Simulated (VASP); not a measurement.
# Sb2O (Fm-3m) in VASP: further runs

The runs below take Sb2O through single point, with revPBE, PBE.

Program: VASP 6.6.1. These are calculated values, not measurements. Logs are shortened: lines on timing, memory, paths and dates and some standing lists are left out, and cuts for length are marked.

### Step 1. The cell of the first run

It takes space group Fm-3m (No. 225, cubic). Conventional cell: a = 6.267 Å, b = 6.267 Å, c = 6.267 Å, α = 90.00°, β = 90.00°, γ = 90.00°. Sb (site symmetry -43m) has 4 O at 2.71 Å and 6 Sb at 3.13 Å within 3.6 Å. Within 3.6 Å of O (site symmetry m-3m) lie 8 Sb at 2.71 Å.

### Step 2. Single point, revPBE

Contents of INCAR:

```
PREC = Accurate
ENCUT = 600
EDIFF = 1E-6
ISMEAR = 0
SIGMA = 0.1
LREAL = False
LASPH = True
NELM = 120
ALGO = Normal
ISIF = 2
LWAVE = False
LCHARG = False
GGA = RE
NBANDS = 15
GGA_COMPAT = False
```

Contents of KPOINTS:

```
regular mesh
0
Gamma
  12 12 12
```

Contents of POSCAR:

```
Sb2O
1.0
    0.0000000000      3.1333504971      3.1333504971
    3.1333504971      0.0000000000      3.1333504971
    3.1333504971      3.1333504971      0.0000000000
Sb O
2 1
Direct
    0.2500000000      0.2500000000      0.2500000000
    0.7500000000      0.7500000000      0.7500000000
    0.0000000000      0.0000000000      0.0000000000
```

Potentials or basis: VASP PAW PBE potentials, release 64 (Sb, O).

On the command line:

```sh
$ cat potpaw_PBE.64/Sb/POTCAR potpaw_PBE.64/O/POTCAR > POTCAR
$ mpirun -np 1 vasp_std > vasp.out
```

OUTCAR:

```text
PREC = Accurate
   ENCUT = 600
   EDIFF = 1E-6
   ISMEAR = 0
   LREAL = False
   LASPH = True
   NELM = 120
   ISIF = 2
   GGA = RE

 ion  position               nearest neighbor table
   1  0.250  0.250  0.250-   3 2.71   3 2.71   3 2.71   3 2.71   2 3.13   2 3.13   2 3.13   2 3.13
                             2 3.13   2 3.13
   2  0.750  0.750  0.750-   3 2.71   3 2.71   3 2.71   3 2.71   1 3.13   1 3.13   1 3.13   1 3.13
                             1 3.13   1 3.13
   3  0.000  0.000  0.000-   2 2.71   2 2.71   2 2.71   1 2.71   2 2.71   1 2.71   1 2.71   1 2.71

  LATTYP: Found a face centered cubic cell.
 ALAT       =     6.2667009942

  Lattice vectors:

 A1 = (   0.0000000000,   3.1333504971,   3.1333504971)
 A2 = (   3.1333504971,   0.0000000000,   3.1333504971)
 A3 = (   3.1333504971,   3.1333504971,   0.0000000000)

Analysis of symmetry for initial positions (statically):
=====================================================================
 Subroutine PRICEL returns:
 Original cell was already a primitive cell.

 Routine SETGRP: Setting up the symmetry group for a
 face centered cubic supercell.

 Subroutine GETGRP returns: Found 48 space group operations
 (whereof 48 operations were pure point group operations)
 out of a pool of 48 trial point group operations.

The static configuration has the point symmetry O_h .

Analysis of symmetry for dynamics (positions and initial velocities):
=====================================================================
 Subroutine PRICEL returns:
 Original cell was already a primitive cell.

 Routine SETGRP: Setting up the symmetry group for a
 face centered cubic supercell.

 Subroutine GETGRP returns: Found 48 space group operations
 (whereof 48 operations were pure point group operations)
 out of a pool of 48 trial point group operations.

The dynamic configuration has the point symmetry O_h .

 Subroutine INISYM returns: Found 48 space group operations
 (whereof 48 operations are pure point group operations),
 and found     1 'primitive' translations

----------------------------------------------------------------------------------------

                                     Primitive cell

  volume of cell :      61.5258

  direct lattice vectors                    reciprocal lattice vectors
     0.000000000  3.133350497  3.133350497    -0.159573594  0.159573594  0.159573594
     3.133350497  0.000000000  3.133350497     0.159573594 -0.159573594  0.159573594
     3.133350497  3.133350497  0.000000000     0.159573594  0.159573594 -0.159573594

  length of vectors
     4.431226769  4.431226769  4.431226769     0.276389572  0.276389572  0.276389572

  position of ions in fractional coordinates (direct lattice)
     0.250000000  0.250000000  0.250000000
     0.750000000  0.750000000  0.750000000
     0.000000000  0.000000000  0.000000000

  ion indices of the primitive-cell ions
   primitive index   ion index
                 1           1
                 2           2
                 3           3

----------------------------------------------------------------------------------------

 KPOINTS: regular mesh

Automatic generation of k-mesh.
 Grid dimensions read from file:
 generate k-points for:   12   12   12

 Generating k-lattice:

  Cartesian coordinates                     Fractional coordinates (reciprocal lattice)
    -0.013297799  0.013297799  0.013297799     0.083333333  0.000000000  0.000000000
     0.013297799 -0.013297799  0.013297799     0.000000000  0.083333333  0.000000000
     0.013297799  0.013297799 -0.013297799     0.000000000  0.000000000  0.083333333

  Length of vectors
     0.023032464  0.023032464  0.023032464

  Shift w.r.t. Gamma in fractional coordinates (k-lattice)
     0.000000000  0.000000000  0.000000000

 Subroutine IBZKPT returns following result:
 ===========================================

 Found     72 irreducible k-points:

 Following reciprocal coordinates:
            Coordinates               Weight
  0.000000  0.000000  0.000000      1.000000
  0.083333  0.000000  0.000000      8.000000
  0.166667  0.000000  0.000000      8.000000
  0.250000  0.000000  0.000000      8.000000
  0.333333  0.000000  0.000000      8.000000
  0.416667  0.000000  0.000000      8.000000
[... 16 lines left out ...]
  0.500000  0.166667  0.000000     24.000000
 -0.416667  0.166667  0.000000     24.000000
 [... further k-points ...]
   k-points           NKPTS =     72   k-points in BZ     NKDIM =     72   number of bands    NBANDS=     15
   number of dos      NEDOS =    301   number of ions     NIONS =      3
   total plane-waves  NPLWV =  46656
   dimension x,y,z NGX =    36 NGY =   36 NGZ =   36
   dimension x,y,z NGXF=    72 NGYF=   72 NGZF=   72
   ions per type =               2   1
   NGX,Y,Z   is equivalent  to a cutoff of  13.51, 13.51, 13.51 a.u.
   NGXF,Y,Z  is equivalent  to a cutoff of  27.01, 27.01, 27.01 a.u.
 SYSTEM =  unknown system
   PREC   = accura    normal or accurate (medium, high low for compatibility)
   ISTART =      0    job   : 0-new  1-cont  2-samecut
   ICHARG =      2    charge: 1-file 2-atom 10-const
   ISPIN  =      1    spin polarized calculation?
   LNONCOLLINEAR =      F non collinear calculations
   LSORBIT =      F    spin-orbit coupling
   LASPH  =      T    aspherical Exc in radial PAW
   ENCUT  =  600.0 eV  44.10 Ry    6.64 a.u.   8.85  8.85  8.85*2*pi/ulx,y,z
   NELM   =    120;   NELMIN=  2; NELMDL= -5     # of ELM steps
   EDIFF  = 0.1E-05   stopping-criterion for ELM
   LREAL  =      F    real-space projection
[... 7 lines left out ...]
   TEBEG  =    0.0;   TEEND  =   0.0 temperature during run
   PSTRESS=    0.0 pullay stress
   NELECT =      16.0000    total number of electrons
   NUPDOWN=      -1.0000    fix difference up-down
   EMIN   =  10.00;   EMAX   =-10.00  energy-range for DOS
   EFERMI =   0.00;   METHOD = LEGACY
   ISMEAR =     0;   SIGMA  =   0.10  broadening in eV -4-tet -1-fermi 0-gaus
   EFERMI_NEDOS =   21; number of points for ismear=-14 and -15
   IALGO  =     38    algorithm
   IMIX   =      4    mixing-type and parameters
     AMIX     =   0.40;   BMIX     =  1.00
     AMIX_MAG =   1.60;   BMIX_MAG =  1.00
  volume/ion in A,a.u.               =      20.51       138.40
  Fermi-wavevector in a.u.,A,eV,Ry     =   1.044951  1.974671 14.856504  1.091922
  Thomas-Fermi vector in A             =   2.179726
   LORBIT       =      0    0 simple, 1 ext, 2 COOP (PROOUT), +10 PAW based schemes
   GGA     = RE    functional components
   LHFCALC =     F    Hartree Fock is set to
   AEXX    =    0.0000 exact exchange contribution
   IVDW    =     0    specifies the selected vdW correction
   LEPSILON=     F    determine dielectric tensor
   LRPA    =     F    only Hartree local field effects (RPA)
 non-spin polarized calculation
 Gauss-broadening in eV      SIGMA  =   0.10
  energy-cutoff  :      600.00
  volume of cell :       61.53
 maximum number of plane-waves:      2085
   NGX = 17   NGY = 17   NGZ = 17

 number of electron      16.0000001 magnetization

 Free energy of the ion-electron system (eV)
  ---------------------------------------------------
  ext. energy  EPLUGINS =         0.00000000
  ---------------------------------------------------
  free energy    TOTEN  =       -11.49290488 eV

  energy without entropy =      -11.48278689  energy(sigma->0) =      -11.48784588

 E-fermi :   7.6351     XC(G=0): -10.2918

 val. band max:        7.6299214857   @ k =   0.3333   0.3333   0.0000
 cond. band min:       7.6435540681   @ k =  -0.4167   0.1667   0.0000
 fundamental gap:      0.0136325824
 Fermi energy:         7.6351367679

 k-point     1 :       0.0000    0.0000    0.0000
  band No.  band energies     occupation
      1     -10.1701      2.00000
      2      -3.1859      2.00000
      3       2.8211      2.00000
      4       4.3213      2.00000
      5       4.3213      2.00000
      6       4.3213      2.00000
      7       5.9413      2.00000
      8       5.9413      2.00000
      9       5.9413      2.00000
     10      11.1652      0.00000
     11      11.1652      0.00000
     12      11.1652      0.00000
     13      14.2843      0.00000
     14      14.2843      0.00000
     15      15.1123      0.00000

 k-point     2 :       0.0833    0.0000    0.0000
  band No.  band energies     occupation
      1     -10.1509      2.00000
      2      -3.1730      2.00000
      3       2.4565      2.00000
      4       4.2280      2.00000
      5       4.2401      2.00000
      6       4.2401      2.00000
      7       6.0648      2.00000
      8       6.0649      2.00000
      9       6.4916      2.00000
     10      10.9055      0.00000
     11      10.9055      0.00000
     12      10.9827      0.00000
     13      14.6724      0.00000
     14      14.6724      0.00000
     15      15.3484      0.00000

 k-point     3 :       0.1667    0.0000    0.0000
  band No.  band energies     occupation
      1     -10.0977      2.00000
      2      -3.1266      2.00000
      3       1.5787      2.00000
      4       4.0639      2.00000
      5       4.0639      2.00000
      6       4.3888      2.00000
      7       6.3501      2.00000
      8       6.3501      2.00000
      9       7.4032      1.99896
     10      10.3973      0.00000
     11      10.3973      0.00000
     12      10.6407      0.00000
     13      15.2741      0.00000
     14      15.4858      0.00000
     15      15.4858      0.00000
[... 343 lines left out ...]
 k-point    23 :       0.5000    0.1667    0.0000
  band No.  band energies     occupation
      1      -9.8460      2.00000
      2      -2.4260      2.00000
      3      -1.2418      2.00000
      4       3.2057      2.00000
      5       3.6365      2.00000
      6       5.2337      2.00000
      7       6.7190      2.00000
      8       7.4426      1.99354
      9       7.7122      0.27571
     10      10.0429      0.00000
     11      10.0608      0.00000
     12      11.4327      0.00000
     13      14.8029      0.00000
     14      16.8818      0.00000
     15      17.8052      0.00000

 k-point    24 :      -0.4167    0.1667    0.0000
  band No.  band energies     occupation
      1      -9.8406      2.00000
      2      -2.3058      2.00000
      3      -1.4467      2.00000
      4       3.3462      2.00000
      5       3.4940      2.00000
      6       5.3826      2.00000
      7       6.9039      2.00000
      8       7.5462      1.79137
      9       7.6436      0.90524
     10       9.4376      0.00000
     11       9.9448      0.00000
     12      11.7410      0.00000
     13      15.0692      0.00000
     14      16.6540      0.00000
     15      17.6954      0.00000

 [... further k-points ...]

------------------------ aborting loop because EDIFF is reached ----------------------------------------

  FORCE on cell =-STRESS in cart. coord.  units (eV):
  Direction    XX          YY          ZZ          XY          YZ          ZX
  --------------------------------------------------------------------------------------
  -------------------------------------------------------------------------------------
  Total        0.3633522      0.3633522      0.3633522      0.0000000     -0.0000000      0.0000000
  in kB        9.4619683      9.4619683      9.4619683      0.0000000     -0.0000000      0.0000000
  external PRESSURE =       9.4619683 kB  Pullay stress =       0.0000000 kB

 VOLUME and BASIS-vectors are now :
 -----------------------------------------------------------------------------
  energy-cutoff  :      600.00
  volume of cell :       61.53
      direct lattice vectors                 reciprocal lattice vectors
     0.000000000  3.133350497  3.133350497    -0.159573594  0.159573594  0.159573594
     3.133350497  0.000000000  3.133350497     0.159573594 -0.159573594  0.159573594
     3.133350497  3.133350497  0.000000000     0.159573594  0.159573594 -0.159573594

 POSITION                                       TOTAL-FORCE (eV/Angst)
 -----------------------------------------------------------------------------------
      1.56668      1.56668      1.56668         0.000000      0.000000      0.000000
      4.70003      4.70003      4.70003        -0.000000     -0.000000     -0.000000
      0.00000      0.00000      0.00000         0.000000      0.000000     -0.000000
 -----------------------------------------------------------------------------------
    total drift:                               -0.000000      0.000000      0.000000

  FREE ENERGIE OF THE ION-ELECTRON SYSTEM (eV)
  ---------------------------------------------------
  free  energy   TOTEN  =       -11.4929048754 eV

  energy  without entropy=      -11.4827868856  energy(sigma->0) =      -11.48784588
```

Wall time 2 min (1 thread of Intel Xeon 8481C, shared host); peak memory 0.25 GiB.

Results:

```yaml
Free_energy: -11.4929 eV
Pressure: 0.9 GPa
Band_gap_on_the_k_mesh: zero (bands 8 and 9 overlap by 2.15 eV)
```

Caveat: the PAW data sets were made with another functional, which shifts forces and pressure a little; spin-orbit coupling is left out, which moves the levels of the heavy elements.

### Step 3. Single point, PBE

This run uses another cell than the first one, of 22.16 Å³/atom.

Contents of INCAR:

```
SYSTEM = Sb2O
PREC     = Accurate       ! precision mode
ENCUT    = 600            ! plane-wave cutoff, eV
EDIFF    = 1E-6           ! SCF threshold, eV
ISMEAR   = 0              ! smearing method
SIGMA    = 0.1            ! smearing width, eV
LREAL    = .FALSE.        ! projectors in reciprocal space
LASPH    = .TRUE.         ! aspherical terms in the spheres
NELM     = 120            ! most SCF steps
ALGO     = Normal         ! electronic algorithm
ISIF     = 2              ! what is computed and relaxed
LWAVE    = .FALSE.        ! write WAVECAR
LCHARG   = .FALSE.        ! write CHGCAR
GGA      = PE             ! functional
NBANDS   = 15             ! bands
GGA_COMPAT= .FALSE.
```

Contents of KPOINTS:

```
regular mesh
0
G
  6 6 6
  0 0 0
```

Contents of POSCAR:

```
Sb2O
1.0
    0.0000000000      3.2153758200      3.2153758200
    3.2153758200      0.0000000000      3.2153758200
    3.2153758200      3.2153758200      0.0000000000
Sb O
2 1
Direct
    0.2500000000      0.2500000000      0.2500000000
    0.7500000000      0.7500000000      0.7500000000
    0.0000000000      0.0000000000      0.0000000000
```

Potentials or basis: VASP PAW PBE potentials, release 64 (Sb, O).

On the command line:

```sh
$ cat potpaw_PBE.64/Sb/POTCAR potpaw_PBE.64/O/POTCAR > POTCAR
$ mpirun -np 1 vasp_std > vasp.out
```

Wall time 24 s (1 thread of Intel Xeon 8481C, shared host); peak memory 0.21 GiB.

Results (log left out):

| Property | Result |
| --- | --- |
| Free energy | -12.3933 eV |
| Pressure | -5.3 GPa |
| Band gap on the k mesh | zero (bands 8 and 9 overlap by 1.97 eV) |

Levels at points of the mesh, in eV from the Fermi level:
```tsv
k point	band 5	band 6	band 7	band 8	band 9	band 10	band 11	band 12
(0.00, 0.00, 0.00)	-3.02	-3.02	-1.57	-1.57	-1.57	3.31	3.31	3.31
(0.50, 0.00, 0.00)	-3.66	-1.65	-0.56	-0.56	0.57	1.53	1.74	1.74
(0.50, 0.50, 0.00)	-4.86	-3.97	-1.25	0.39	0.39	4.45	4.45	4.62
```

Caveat: the cell stands under tension; spin-orbit coupling is left out, which moves the levels of the heavy elements.

The gap in the log of VASP goes by the Fermi energy; the results here count the filled bands.